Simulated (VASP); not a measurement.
# InGaP2 (P-4m2) in VASP: further runs

The runs below take InGaP2 through single point, with r2SCAN, PBEsol, PBE.

Program: VASP 6.6.1. These are calculated values, not measurements. Logs are shortened: lines on timing, memory, paths and dates and some standing lists are left out, and cuts for length are marked.

### Step 1. The cell of the first run

Symmetry: P-4m2, No. 115, tetragonal system. The conventional cell has a = 4.004 Å, b = 4.004 Å, c = 5.713 Å, α = 90.00°, β = 90.00°, γ = 90.00°. Within 3.2 Å of Ga (site symmetry -4m2) lie 4 P at 2.39 Å. Within 3.2 Å of P (site symmetry 2mm) lie 2 Ga at 2.39 Å and 2 In at 2.53 Å. In (site symmetry -4m2) has 4 P at 2.53 Å within 3.3 Å.

### Step 2. Single point, r2SCAN

POSCAR

```
InGaP2
1.0
    4.0043302172      0.0000000000      0.0000000000
    0.0000000000      4.0043302172      0.0000000000
    0.0000000000      0.0000000000      5.7125965217
Ga P In
1 2 1
Direct
    0.0000000000      0.0000000000      0.0000000000
    0.0000000000      0.5000000000      0.2286480192
    0.5000000000      0.0000000000      0.7713519808
    0.5000000000      0.5000000000      0.5000000000
```

INCAR.step1

```
SYSTEM = InGaP2
PREC = Accurate
ENCUT = 550
ISMEAR = 0
SIGMA = 0.01
LREAL = .False.
LASPH = .True.
NELM = 120
NBANDS = 26
GGA = PE
ALGO = Normal
EDIFF = 1E-5
LWAVE = .True.
LCHARG = .False.
GGA_COMPAT = .False.
```

INCAR.step2

```
SYSTEM = InGaP2
PREC = Accurate
ENCUT = 550
EDIFF = 1E-6
ISMEAR = 0
SIGMA = 0.01
LREAL = .False.
LASPH = .True.
NELM = 120
ALGO = Normal
ISIF = 2
LWAVE = .False.
LCHARG = .True.
METAGGA = R2SCAN
LMIXTAU = .True.
LELF = .True.
LVHAR = .True.
NBANDS = 26
ISTART = 1
GGA_COMPAT = .False.
```

KPOINTS

```
Automatic mesh
0
Gamma
  4 4 2
  0 0 0
```

Potentials or basis: VASP PAW PBE potentials, release 64 (Ga_d, P, In_d).

On the command line:

```sh
> cat potpaw_PBE.64/Ga_d/POTCAR potpaw_PBE.64/P/POTCAR potpaw_PBE.64/In_d/POTCAR > POTCAR
> cp INCAR.step1 INCAR
> mpirun -np 1 vasp_std > vasp.out
> cp INCAR.step2 INCAR
> mpirun -np 1 vasp_std > vasp.out
```

OUTCAR:

```text
SYSTEM = InGaP2
   PREC = Accurate
   ENCUT = 550
   EDIFF = 1E-6
   ISMEAR = 0
   LREAL = .False.
   LASPH = .True.
   NELM = 120
   ISIF = 2
   METAGGA = R2SCAN
   ISTART = 1

 ion  position               nearest neighbor table
   1  0.000  0.000  0.000-   2 2.39   3 2.39   2 2.39   3 2.39
   2  0.000  0.500  0.229-   1 2.39   1 2.39   4 2.53   4 2.53
   3  0.500  0.000  0.771-   1 2.39   1 2.39   4 2.53   4 2.53
   4  0.500  0.500  0.500-   2 2.53   3 2.53   3 2.53   2 2.53

  LATTYP: Found a simple tetragonal cell.
 ALAT       =     4.0043302172
 C/A-ratio  =     1.4266047533

  Lattice vectors:

 A1 = (   4.0043302172,   0.0000000000,   0.0000000000)
 A2 = (   0.0000000000,   4.0043302172,   0.0000000000)
 A3 = (   0.0000000000,   0.0000000000,   5.7125965217)

Analysis of symmetry for initial positions (statically):
=====================================================================
 Subroutine PRICEL returns:
 Original cell was already a primitive cell.

 Routine SETGRP: Setting up the symmetry group for a
 simple tetragonal supercell.

 Subroutine GETGRP returns: Found  8 space group operations
 (whereof  8 operations were pure point group operations)
 out of a pool of 16 trial point group operations.

The static configuration has the point symmetry D_2d.

Analysis of symmetry for dynamics (positions and initial velocities):
=====================================================================
 Subroutine PRICEL returns:
 Original cell was already a primitive cell.

 Routine SETGRP: Setting up the symmetry group for a
 simple tetragonal supercell.

 Subroutine GETGRP returns: Found  8 space group operations
 (whereof  8 operations were pure point group operations)
 out of a pool of 16 trial point group operations.

The dynamic configuration has the point symmetry D_2d.

 Subroutine INISYM returns: Found  8 space group operations
 (whereof  8 operations are pure point group operations),
 and found     1 'primitive' translations

----------------------------------------------------------------------------------------

                                     Primitive cell

  volume of cell :      91.5995

  direct lattice vectors                    reciprocal lattice vectors
     4.004330217  0.000000000  0.000000000     0.249729654  0.000000000  0.000000000
     0.000000000  4.004330217  0.000000000     0.000000000  0.249729654  0.000000000
     0.000000000  0.000000000  5.712596522     0.000000000  0.000000000  0.175051747

  length of vectors
     4.004330217  4.004330217  5.712596522     0.249729654  0.249729654  0.175051747

  position of ions in fractional coordinates (direct lattice)
     0.000000000  0.000000000  0.000000000
     0.000000000  0.500000000  0.228648019
     0.500000000  0.000000000  0.771351981
     0.500000000  0.500000000  0.500000000

  ion indices of the primitive-cell ions
   primitive index   ion index
                 1           1
                 2           2
                 3           3
                 4           4

----------------------------------------------------------------------------------------

 KPOINTS: Automatic mesh

Automatic generation of k-mesh.
 Grid dimensions read from file:
 generate k-points for:    4    4    2

 Generating k-lattice:

  Cartesian coordinates                     Fractional coordinates (reciprocal lattice)
     0.062432414  0.000000000  0.000000000     0.250000000  0.000000000  0.000000000
     0.000000000  0.062432414  0.000000000     0.000000000  0.250000000  0.000000000
     0.000000000  0.000000000  0.087525873     0.000000000  0.000000000  0.500000000

  Length of vectors
     0.062432414  0.062432414  0.087525873

  Shift w.r.t. Gamma in fractional coordinates (k-lattice)
     0.000000000  0.000000000  0.000000000

 Subroutine IBZKPT returns following result:
 ===========================================

 Found     12 irreducible k-points:

 Following reciprocal coordinates:
            Coordinates               Weight
  0.000000  0.000000  0.000000      1.000000
  0.250000  0.000000  0.000000      4.000000
  0.500000  0.000000  0.000000      2.000000
  0.250000  0.250000  0.000000      4.000000
  0.500000  0.250000  0.000000      4.000000
  0.500000  0.500000  0.000000      1.000000
  0.000000  0.000000  0.500000      1.000000
  0.250000  0.000000  0.500000      4.000000
  0.500000  0.000000  0.500000      2.000000
  0.250000  0.250000  0.500000      4.000000
  0.500000  0.250000  0.500000      4.000000
  0.500000  0.500000  0.500000      1.000000
   k-points           NKPTS =     12   k-points in BZ     NKDIM =     12   number of bands    NBANDS=     26
   number of dos      NEDOS =    301   number of ions     NIONS =      4
   total plane-waves  NPLWV =  49152
   dimension x,y,z NGX =    32 NGY =   32 NGZ =   48
   dimension x,y,z NGXF=    64 NGYF=   64 NGZF=   96
   ions per type =               1   2   1
   NGX,Y,Z   is equivalent  to a cutoff of  13.29, 13.29, 13.97 a.u.
   NGXF,Y,Z  is equivalent  to a cutoff of  26.57, 26.57, 27.94 a.u.
 SYSTEM =  InGaP2
   PREC   = accura    normal or accurate (medium, high low for compatibility)
   ISTART =      1    job   : 0-new  1-cont  2-samecut
   ICHARG =      0    charge: 1-file 2-atom 10-const
   ISPIN  =      1    spin polarized calculation?
   LNONCOLLINEAR =      F non collinear calculations
   LSORBIT =      F    spin-orbit coupling
   LASPH  =      T    aspherical Exc in radial PAW
   ENCUT  =  550.0 eV  40.42 Ry    6.36 a.u.   7.66  7.66 10.92*2*pi/ulx,y,z
   NELM   =    120;   NELMIN=  2; NELMDL=  0     # of ELM steps
   EDIFF  = 0.1E-05   stopping-criterion for ELM
   LREAL  =      F    real-space projection
   EDIFFG = 0.1E-04   stopping-criterion for IOM
   NSW    =      0    number of steps for IOM
   IBRION =     -1    ionic relax: 0-MD 1-quasi-New 2-CG
   NFREE  =      0    steps in history (QN), initial steepest desc. (CG)
   ISIF   =      2    stress and relaxation
   ISYM   =      2    0-nonsym 1-usesym 2-fastsym
   POTIM  = 0.5000    time-step for ionic-motion
   TEBEG  =    0.0;   TEEND  =   0.0 temperature during run
   PSTRESS=    0.0 pullay stress
   NELECT =      36.0000    total number of electrons
   NUPDOWN=      -1.0000    fix difference up-down
   EMIN   =  10.00;   EMAX   =-10.00  energy-range for DOS
   EFERMI =   0.00;   METHOD = LEGACY
   ISMEAR =     0;   SIGMA  =   0.01  broadening in eV -4-tet -1-fermi 0-gaus
   EFERMI_NEDOS =   21; number of points for ismear=-14 and -15
   IALGO  =     38    algorithm
   IMIX   =      4    mixing-type and parameters
     AMIX     =   0.40;   BMIX     =  1.00
     AMIX_MAG =   1.60;   BMIX_MAG =  1.00
  volume/ion in A,a.u.               =      22.90       154.54
  Fermi-wavevector in a.u.,A,eV,Ry     =   1.199162  2.266088 19.565038  1.437990
  Thomas-Fermi vector in A             =   2.335032
   LORBIT       =      0    0 simple, 1 ext, 2 COOP (PROOUT), +10 PAW based schemes
   METAGGA = R2SCAN    functional components
   LHFCALC =     F    Hartree Fock is set to
   AEXX    =    0.0000 exact exchange contribution
   IVDW    =     0    specifies the selected vdW correction
   LEPSILON=     F    determine dielectric tensor
   LRPA    =     F    only Hartree local field effects (RPA)
 non-spin polarized calculation
 Gauss-broadening in eV      SIGMA  =   0.01
  energy-cutoff  :      550.00
  volume of cell :       91.60
 maximum number of plane-waves:      2709
 NGX is ok and might be reduce to    32
   NGX = 15   NGY = 15   NGZ = 21

 number of electron      36.0000013 magnetization

 Free energy of the ion-electron system (eV)
  ---------------------------------------------------
  ext. energy  EPLUGINS =         0.00000000
  ---------------------------------------------------
  free energy    TOTEN  =       -53.56293894 eV

  energy without entropy =      -53.56293894  energy(sigma->0) =      -53.56293894

 E-fermi :   4.8478     XC(G=0): -10.1447

 val. band max:        4.7568283594   @ k =   0.0000   0.0000   0.0000
 cond. band min:       6.1062596508   @ k =   0.0000   0.0000   0.0000
 fundamental gap:      1.3494312915
 Fermi energy:         4.8477511693

 k-point     1 :       0.0000    0.0000    0.0000
  band No.  band energies     occupation
      1     -10.4098      2.00000
      2     -10.3249      2.00000
      3     -10.3249      2.00000
      4     -10.2768      2.00000
      5     -10.2237      2.00000
      6     -10.0458      2.00000
[... 18 lines left out ...]
     25      13.7426      0.00000
     26      14.4713      0.00000

 k-point     2 :       0.2500    0.0000    0.0000
  band No.  band energies     occupation
      1     -10.3969      2.00000
      2     -10.3451      2.00000
      3     -10.3223      2.00000
      4     -10.2686      2.00000
      5     -10.2288      2.00000
      6     -10.0183      2.00000
[... 18 lines left out ...]
     25      12.8611      0.00000
     26      13.2361      0.00000

 k-point     3 :       0.5000    0.0000    0.0000
  band No.  band energies     occupation
      1     -10.3865      2.00000
      2     -10.3634      2.00000
      3     -10.3198      2.00000
      4     -10.2602      2.00000
      5     -10.2339      2.00000
      6     -10.0108      2.00000
[... 18 lines left out ...]
     25      11.1969      0.00000
     26      11.5466      0.00000

 k-point     4 :       0.2500    0.2500    0.0000
  band No.  band energies     occupation
      1     -10.3926      2.00000
      2     -10.3655      2.00000
      3     -10.3138      2.00000
      4     -10.2642      2.00000
      5     -10.2353      2.00000
      6      -9.9942      2.00000
[... 18 lines left out ...]
     25      11.6532      0.00000
     26      11.9553      0.00000
[... 148 lines left out ...]
      1     -10.3891      2.00000
      2     -10.3609      2.00000
      3     -10.3147      2.00000
      4     -10.2635      2.00000
      5     -10.2360      2.00000
      6     -10.0137      2.00000
[... 18 lines left out ...]
     25      10.8732      0.00000
     26      11.5920      0.00000

 k-point    11 :       0.5000    0.2500    0.5000
  band No.  band energies     occupation
      1     -10.3909      2.00000
      2     -10.3765      2.00000
      3     -10.3050      2.00000
      4     -10.2574      2.00000
      5     -10.2419      2.00000
      6     -10.0066      2.00000
[... 18 lines left out ...]
     25      12.3432      0.00000
     26      13.1872      0.00000

 k-point    12 :       0.5000    0.5000    0.5000
  band No.  band energies     occupation
      1     -10.3923      2.00000
      2     -10.3923      2.00000
      3     -10.2855      2.00000
      4     -10.2530      2.00000
      5     -10.2473      2.00000
      6      -9.9927      2.00000
[... 18 lines left out ...]
     25      11.1383      0.00000
     26      11.2941      0.00000

------------------------ aborting loop because EDIFF is reached ----------------------------------------

  FORCE on cell =-STRESS in cart. coord.  units (eV):
  Direction    XX          YY          ZZ          XY          YZ          ZX
  --------------------------------------------------------------------------------------
  -------------------------------------------------------------------------------------
  Total        0.1050649      0.1050649     -0.2963900      0.0000000      0.0000000      0.0000000
  in kB        1.8377015      1.8377015     -5.1841885      0.0000000      0.0000000      0.0000000
  external PRESSURE =      -0.5029285 kB  Pullay stress =       0.0000000 kB

 VOLUME and BASIS-vectors are now :
 -----------------------------------------------------------------------------
  energy-cutoff  :      550.00
  volume of cell :       91.60
      direct lattice vectors                 reciprocal lattice vectors
     4.004330217  0.000000000  0.000000000     0.249729654  0.000000000  0.000000000
     0.000000000  4.004330217  0.000000000     0.000000000  0.249729654  0.000000000
     0.000000000  0.000000000  5.712596522     0.000000000  0.000000000  0.175051747

 POSITION                                       TOTAL-FORCE (eV/Angst)
 -----------------------------------------------------------------------------------
      0.00000      0.00000      0.00000        -0.000000     -0.000000      0.000000
      0.00000      2.00217      1.30617         0.000000     -0.000000     -0.018448
      2.00217      0.00000      4.40642         0.000000     -0.000000      0.018448
      2.00217      2.00217      2.85630         0.000000      0.000000      0.000000
 -----------------------------------------------------------------------------------
    total drift:                                0.000000      0.000000     -0.000000

  FREE ENERGIE OF THE ION-ELECTRON SYSTEM (eV)
  ---------------------------------------------------
  free  energy   TOTEN  =       -53.5629389437 eV

  energy  without entropy=      -53.5629389437  energy(sigma->0) =      -53.56293894
```

Wall time 96 s (1 thread of Intel Xeon 8481C, shared host); peak memory 0.24 GiB.

Results:

- Free energy: -53.5629 eV
- Pressure: -0.1 GPa
- Largest force: 0.018 eV/Å
- Band gap on the k mesh: 1.35 eV

Forces in eV/Å, atoms in the order of the input:
```
Ga   0.000  0.000  0.000
P    0.000  0.000 -0.018
P    0.000  0.000  0.018
In   0.000  0.000  0.000
```

Caveat: the k points lie up to 0.55 Å⁻¹ apart; the PAW data sets were made with another functional, which shifts forces and pressure a little; spin-orbit coupling is left out, which moves the levels of the heavy elements. A k mesh can miss the band edges.

### Step 3. Single point, PBEsol

INCAR

```
ALGO = Normal
EDIFF = 1E-6
ENCUT = 500
GGA = PS
GGA_COMPAT = F
ISIF = 2
ISMEAR = 0
LASPH = T
LCHARG = T
LELF = T
LREAL = F
LVHAR = T
LWAVE = F
NBANDS = 26
NELM = 120
PREC = Accurate
SIGMA = 0.01
```

KPOINTS

```
k-points
0
Gamma
  4 4 2
```

POSCAR is that of step 2.

Potentials or basis: VASP PAW PBE potentials, release 64 (Ga_d, P, In_d).

On the command line:

```sh
> cat potpaw_PBE.64/Ga_d/POTCAR potpaw_PBE.64/P/POTCAR potpaw_PBE.64/In_d/POTCAR > POTCAR
> mpirun -np 1 vasp_std > vasp.out
```

Wall time 31 s (1 thread of Intel Xeon 8481C, shared host); peak memory 0.2 GiB.

It converged, with:

* Free energy: -18.8796 eV
* Pressure: -0.9 GPa
* Largest force: 0.011 eV/Å
* Band gap on the k mesh: 0.83 eV

Forces in eV/Å, atoms in the order of the input:
```
Ga   0.000  0.000  0.000
P    0.000  0.000 -0.011
P    0.000  0.000  0.011
In   0.000  0.000  0.000
```

Stress tensor (GPa, compression positive):
```
-0.55  0.00  0.00
 0.00 -0.55  0.00
 0.00  0.00 -1.46
```

Levels at points of the mesh, in eV from the valence-band top:
```tsv
k point	band 16	band 17	band 18	band 19	band 20	band 21
(0.00, 0.00, 0.00)	-0.21	0.00	0.00	0.83	1.63	1.96
(0.50, 0.00, 0.00)	-3.05	-1.49	-0.84	2.36	3.51	4.80
(0.50, 0.50, 0.00)	-2.55	-2.55	-2.35	1.52	1.52	1.69
(0.00, 0.00, 0.50)	-1.95	-1.22	-1.22	2.02	2.06	3.17
(0.50, 0.00, 0.50)	-1.13	-1.09	-0.73	1.09	1.59	4.25
(0.50, 0.50, 0.50)	-3.25	-3.22	-3.22	4.32	4.32	4.37
```

Caveat: the k points lie up to 0.55 Å⁻¹ apart; the PAW data sets were made with another functional, which shifts forces and pressure a little; spin-orbit coupling is left out, which moves the levels of the heavy elements.

### Step 4. Single point, PBE

INCAR

```
PREC = Accurate
ENCUT = 500
EDIFF = 1E-6
ISMEAR = 0
SIGMA = 0.01
LREAL = False
LASPH = True
NELM = 120
ALGO = Normal
ISIF = 2
LWAVE = False
LCHARG = False
GGA = PE
NBANDS = 26
GGA_COMPAT = False
```

KPOINTS

```
Automatic mesh
0
Gamma
  4 4 4
```

POSCAR is that of step 3.

On the command line:

```sh
> cat potpaw_PBE.64/Ga_d/POTCAR potpaw_PBE.64/P/POTCAR potpaw_PBE.64/In_d/POTCAR > POTCAR
> mpirun -np 1 vasp_std > vasp.out
```

Wall time 23 s (1 thread of Intel Xeon 8481C, shared host); peak memory 0.2 GiB.

The run converged. Its results:

| Quantity | Value |
| --- | --- |
| Free energy | -17.3346 eV |
| Pressure | 2.0 GPa |
| Largest force | 0.005 eV/Å |
| Band gap on the k mesh | 0.91 eV |

Forces in eV/Å, atoms in the order of the input:
```
Ga   0.000  0.000  0.000
P    0.000  0.000 -0.005
P    0.000  0.000  0.005
In   0.000  0.000  0.000
```

Stress tensor (GPa, compression positive):
```
2.25 0.00 0.00
0.00 2.25 0.00
0.00 0.00 1.57
```

Levels at points of the mesh, in eV from the valence-band top:
```csv
k point,band 16,band 17,band 18,band 19,band 20,band 21
"(0.00, 0.00, 0.00)",-0.19,0.00,0.00,0.91,1.75,2.07
"(0.50, 0.00, 0.00)",-2.99,-1.48,-0.82,2.44,3.59,4.89
"(0.50, 0.50, 0.00)",-2.52,-2.52,-2.32,1.66,1.66,1.80
"(0.00, 0.00, 0.50)",-1.93,-1.20,-1.20,2.11,2.17,3.29
"(0.50, 0.00, 0.50)",-1.11,-1.08,-0.72,1.18,1.69,4.32
"(0.50, 0.50, 0.50)",-3.21,-3.16,-3.16,4.41,4.42,4.42
```

Caveat: spin-orbit coupling is left out, which moves the levels of the heavy elements.

### Step 5. The runs side by side

| level | k mesh | cutoff (eV) | gap on the mesh (eV) | pressure (GPa) | largest force (eV/Å) |
| --- | --- | --- | --- | --- | --- |
| r2SCAN | 4 × 4 × 2 | 550 | 1.35 | -0.1 | 0.02 |
| PBEsol | 4 × 4 × 2 | 500 | 0.83 | -0.9 | 0.01 |
| PBE | 4 × 4 × 4 | 500 | 0.91 | 2.0 | - |

Alike in all rows: task single point; potentials or basis VASP PAW PBE potentials, release 64 (Ga_d, P, In_d); no spin polarisation; cell as given; smearing gaussian 0.01 eV.

Caveats: some runs use coarse meshes; spin-orbit coupling is left out, which moves the levels of the heavy elements; the PAW data sets were made with another functional, which shifts forces and pressure a little (at least some runs).

Absolute energies hang on the potentials; compare differences alone.
